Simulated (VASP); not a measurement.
# In (I4/mmm) in VASP: further runs, part 2 of 2

VASP 6.6.1. Earlier steps stand in the parts before.

**4. Single point, PBE (29.14 Å³/atom)**

This run uses another cell than the first one, of 29.14 Å³/atom.

Input file INCAR:

```
  ALGO = Fast
  EDIFF = 1E-6
  ENCUT = 520
  GGA = PE
  ISIF = 2
  ISMEAR = 0
  LASPH = T
  LCHARG = F
  LREAL = F
  LWAVE = F
  NBANDS = 12
  NELM = 100
  PREC = Accurate
  SIGMA = 0.15
```

Input file KPOINTS:

```
k-points
0
Gamma
  20 20 20
```

Input file POSCAR:

```
In
1.0
   -1.6602636793      1.6602636793      2.6431397775
    1.6602636793     -1.6602636793      2.6431397775
    1.6602636793      1.6602636793     -2.6431397775
In
1
Direct
    0.0000000000      0.0000000000      0.0000000000
```

Potentials or basis: VASP PAW PBE potentials, release 64 (In_d).

Launch:

```console
$ cat potpaw_PBE.64/In_d/POTCAR > POTCAR
$ mpirun -np 1 vasp_std > vasp.out
```

OUTCAR:

```text
EDIFF = 1E-6
   ENCUT = 520
   GGA = PE
   ISIF = 2
   ISMEAR = 0
   LASPH = T
   LREAL = F
   NELM = 100
   PREC = Accurate

 ion  position               nearest neighbor table
   1  0.000  0.000  0.000-

  LATTYP: Found a body centered tetragonal cell.
 ALAT       =     3.3205273586
 C/A-ratio  =     1.5920000000

  Lattice vectors:

 A1 = (  -1.6602636793,   1.6602636793,   2.6431397775)
 A2 = (   1.6602636793,  -1.6602636793,   2.6431397775)
 A3 = (   1.6602636793,   1.6602636793,  -2.6431397775)

Analysis of symmetry for initial positions (statically):
=====================================================================
 Subroutine PRICEL returns:
 Original cell was already a primitive cell.

 Routine SETGRP: Setting up the symmetry group for a
 body centered tetragonal supercell.

 Subroutine GETGRP returns: Found 16 space group operations
 (whereof 16 operations were pure point group operations)
 out of a pool of 16 trial point group operations.

The static configuration has the point symmetry D_4h.

Analysis of symmetry for dynamics (positions and initial velocities):
=====================================================================
 Subroutine PRICEL returns:
 Original cell was already a primitive cell.

 Routine SETGRP: Setting up the symmetry group for a
 body centered tetragonal supercell.

 Subroutine GETGRP returns: Found 16 space group operations
 (whereof 16 operations were pure point group operations)
 out of a pool of 16 trial point group operations.

The dynamic configuration has the point symmetry D_4h.

 Subroutine INISYM returns: Found 16 space group operations
 (whereof 16 operations are pure point group operations),
 and found     1 'primitive' translations

----------------------------------------------------------------------------------------

                                     Primitive cell

  volume of cell :      29.1430

  direct lattice vectors                    reciprocal lattice vectors
    -1.660263679  1.660263679  2.643139778     0.000000000  0.301156983  0.189168959
     1.660263679 -1.660263679  2.643139778     0.301156983  0.000000000  0.189168959
     1.660263679  1.660263679 -2.643139778     0.301156983  0.301156983  0.000000000

  length of vectors
     3.535412119  3.535412119  3.535412119     0.355640863  0.355640863  0.425900289

  position of ions in fractional coordinates (direct lattice)
     0.000000000  0.000000000  0.000000000

  ion indices of the primitive-cell ions
   primitive index   ion index
                 1           1

----------------------------------------------------------------------------------------

 KPOINTS: k-points

Automatic generation of k-mesh.
 Grid dimensions read from file:
 generate k-points for:   20   20   20

 Generating k-lattice:

  Cartesian coordinates                     Fractional coordinates (reciprocal lattice)
     0.000000000  0.015057849  0.009458448     0.050000000  0.000000000 -0.000000000
     0.015057849  0.000000000  0.009458448     0.000000000  0.050000000 -0.000000000
     0.015057849  0.015057849  0.000000000     0.000000000  0.000000000  0.050000000

  Length of vectors
     0.017782043  0.017782043  0.021295014

  Shift w.r.t. Gamma in fractional coordinates (k-lattice)
     0.000000000  0.000000000  0.000000000

 Subroutine IBZKPT returns following result:
 ===========================================

 Found    641 irreducible k-points:

 Following reciprocal coordinates:
            Coordinates               Weight
  0.000000  0.000000  0.000000      1.000000
  0.050000 -0.000000  0.000000      8.000000
  0.100000  0.000000 -0.000000      8.000000
  0.150000  0.000000 -0.000000      8.000000
  0.200000  0.000000 -0.000000      8.000000
  0.250000  0.000000 -0.000000      8.000000
[... 16 lines left out ...]
 -0.400000  0.050000  0.000000     16.000000
 -0.350000  0.050000 -0.000000     16.000000
 [... further k-points ...]
   k-points           NKPTS =    641   k-points in BZ     NKDIM =    641   number of bands    NBANDS=     12
   number of dos      NEDOS =    301   number of ions     NIONS =      1
   total plane-waves  NPLWV =  21952
   dimension x,y,z NGX =    28 NGY =   28 NGZ =   28
   dimension x,y,z NGXF=    56 NGYF=   56 NGZF=   56
   ions per type =               1
   NGX,Y,Z   is equivalent  to a cutoff of  13.17, 13.17, 13.17 a.u.
   NGXF,Y,Z  is equivalent  to a cutoff of  26.33, 26.33, 26.33 a.u.
 SYSTEM =  unknown system
   PREC   = accura    normal or accurate (medium, high low for compatibility)
   ISTART =      0    job   : 0-new  1-cont  2-samecut
   ICHARG =      2    charge: 1-file 2-atom 10-const
   ISPIN  =      1    spin polarized calculation?
   LNONCOLLINEAR =      F non collinear calculations
   LSORBIT =      F    spin-orbit coupling
   LASPH  =      T    aspherical Exc in radial PAW
   ENCUT  =  520.0 eV  38.22 Ry    6.18 a.u.   6.57  6.57  6.57*2*pi/ulx,y,z
   NELM   =    100;   NELMIN=  2; NELMDL= -5     # of ELM steps
   EDIFF  = 0.1E-05   stopping-criterion for ELM
   LREAL  =      F    real-space projection
   EDIFFG = 0.1E-04   stopping-criterion for IOM
   NSW    =      0    number of steps for IOM
   IBRION =     -1    ionic relax: 0-MD 1-quasi-New 2-CG
   NFREE  =      0    steps in history (QN), initial steepest desc. (CG)
   ISIF   =      2    stress and relaxation
   ISYM   =      2    0-nonsym 1-usesym 2-fastsym
   POTIM  = 0.5000    time-step for ionic-motion
   TEBEG  =    0.0;   TEEND  =   0.0 temperature during run
   PSTRESS=    0.0 pullay stress
   NELECT =      13.0000    total number of electrons
   NUPDOWN=      -1.0000    fix difference up-down
   EMIN   =  10.00;   EMAX   =-10.00  energy-range for DOS
   EFERMI =   0.00;   METHOD = LEGACY
   ISMEAR =     0;   SIGMA  =   0.15  broadening in eV -4-tet -1-fermi 0-gaus
   EFERMI_NEDOS =   21; number of points for ismear=-14 and -15
   IALGO  =     68    algorithm
   IMIX   =      4    mixing-type and parameters
     AMIX     =   0.40;   BMIX     =  1.00
     AMIX_MAG =   1.60;   BMIX_MAG =  1.00
  volume/ion in A,a.u.               =      29.14       196.67
  Fermi-wavevector in a.u.,A,eV,Ry     =   1.250867  2.363796 21.288610  1.564669
  Thomas-Fermi vector in A             =   2.384841
   LORBIT       =      0    0 simple, 1 ext, 2 COOP (PROOUT), +10 PAW based schemes
   GGA     = PE    functional components
   LHFCALC =     F    Hartree Fock is set to
   AEXX    =    0.0000 exact exchange contribution
   IVDW    =     0    specifies the selected vdW correction
   LEPSILON=     F    determine dielectric tensor
   LRPA    =     F    only Hartree local field effects (RPA)
 non-spin polarized calculation
 RMM-DIIS sequential band-by-band and
 Gauss-broadening in eV      SIGMA  =   0.15
  energy-cutoff  :      520.00
  volume of cell :       29.14
 maximum number of plane-waves:       801
   NGX = 13   NGY = 13   NGZ = 13

 number of electron      13.0000001 magnetization

 Free energy of the ion-electron system (eV)
  ---------------------------------------------------
  ext. energy  EPLUGINS =         0.00000000
  ---------------------------------------------------
  free energy    TOTEN  =        -2.55190541 eV

  energy without entropy =       -2.54630707  energy(sigma->0) =       -2.54910624

 E-fermi :   6.3332     XC(G=0):  -9.7497

 val. band max:        6.3311658838   @ k =  -0.3500   0.4000   0.1500
 cond. band min:       6.3390829981   @ k =  -0.3000  -0.4500   0.2000
 fundamental gap:      0.0079171143
 Fermi energy:         6.3331945460

 k-point     1 :       0.0000    0.0000    0.0000
  band No.  band energies     occupation
      1      -8.2756      2.00000
      2      -8.1417      2.00000
      3      -8.1417      2.00000
      4      -8.1305      2.00000
      5      -7.9996      2.00000
      6      -2.4778      2.00000
      7      15.9623      0.00000
      8      15.9623      0.00000
      9      16.0510      0.00000
     10      17.7829      0.00000
     11      19.4096      0.00000
     12      19.7117      0.00000
[... 331 lines left out ...]
 k-point    24 :      -0.3500    0.0500   -0.0000
  band No.  band energies     occupation
      1      -8.2163      2.00000
      2      -8.2064      2.00000
      3      -8.1140      2.00000
      4      -8.0070      2.00000
      5      -7.9766      2.00000
      6      -0.1205      2.00000
      7       6.8658      0.00000
      8      12.9843      0.00000
      9      15.0110      0.00000
     10      16.9364      0.00000
     11      17.6289      0.00000
     12      19.5911      0.00000

 [... further k-points ...]

------------------------ aborting loop because EDIFF is reached ----------------------------------------

  FORCE on cell =-STRESS in cart. coord.  units (eV):
  Direction    XX          YY          ZZ          XY          YZ          ZX
  --------------------------------------------------------------------------------------
  -------------------------------------------------------------------------------------
  Total       -0.3105874     -0.3105874     -0.3612922      0.0000000      0.0000000      0.0000000
  in kB      -17.0749793    -17.0749793    -19.8625466      0.0000000      0.0000000      0.0000000
  external PRESSURE =     -18.0041684 kB  Pullay stress =       0.0000000 kB

 VOLUME and BASIS-vectors are now :
 -----------------------------------------------------------------------------
  energy-cutoff  :      520.00
  volume of cell :       29.14
      direct lattice vectors                 reciprocal lattice vectors
    -1.660263679  1.660263679  2.643139778     0.000000000  0.301156983  0.189168959
     1.660263679 -1.660263679  2.643139778     0.301156983  0.000000000  0.189168959
     1.660263679  1.660263679 -2.643139778     0.301156983  0.301156983  0.000000000

 POSITION                                       TOTAL-FORCE (eV/Angst)
 -----------------------------------------------------------------------------------
      0.00000      0.00000      0.00000         0.000000      0.000000      0.000000
 -----------------------------------------------------------------------------------
    total drift:                               -0.000000     -0.000000     -0.000000

  FREE ENERGIE OF THE ION-ELECTRON SYSTEM (eV)
  ---------------------------------------------------
  free  energy   TOTEN  =        -2.5519054074 eV

  energy  without entropy=       -2.5463070654  energy(sigma->0) =       -2.54910624
```

Run time: 3 min. Hardware: 1 thread of Intel Xeon Platinum 8488C (Sapphire Rapids), shared host; peak memory 0.32 GiB.

What came out:

```yaml
Free_energy: -2.5519 eV
Pressure: -1.8 GPa
Band_gap_on_the_k_mesh: zero (an odd number of electrons rules out a gap without spin polarisation)
```

Caveat: spin-orbit coupling is left out, which moves the levels of the heavy elements.

**5. The runs side by side**

```tsv
cell	gap on the mesh (eV)	pressure (GPa)
a = 3.356 Å, angles 118.0, 118.0, 93.6°, 1 atom	none	0.0
a = 3.397 Å, angles 116.0, 116.0, 97.0°, 1 atom	none	-1.8
a = 3.535 Å, angles 124.0, 124.0, 83.2°, 1 atom	none	-1.8
```

Alike in all rows: task single point; level PBE; potentials or basis VASP PAW PBE potentials, release 64 (In_d); no spin polarisation; k mesh 20 × 20 × 20; cutoff (eV) 520; smearing gaussian 0.15 eV.

Caveats: spin-orbit coupling is left out, which moves the levels of the heavy elements.

Total energies depend on the potentials used, so only differences within one code and one set of settings carry meaning.
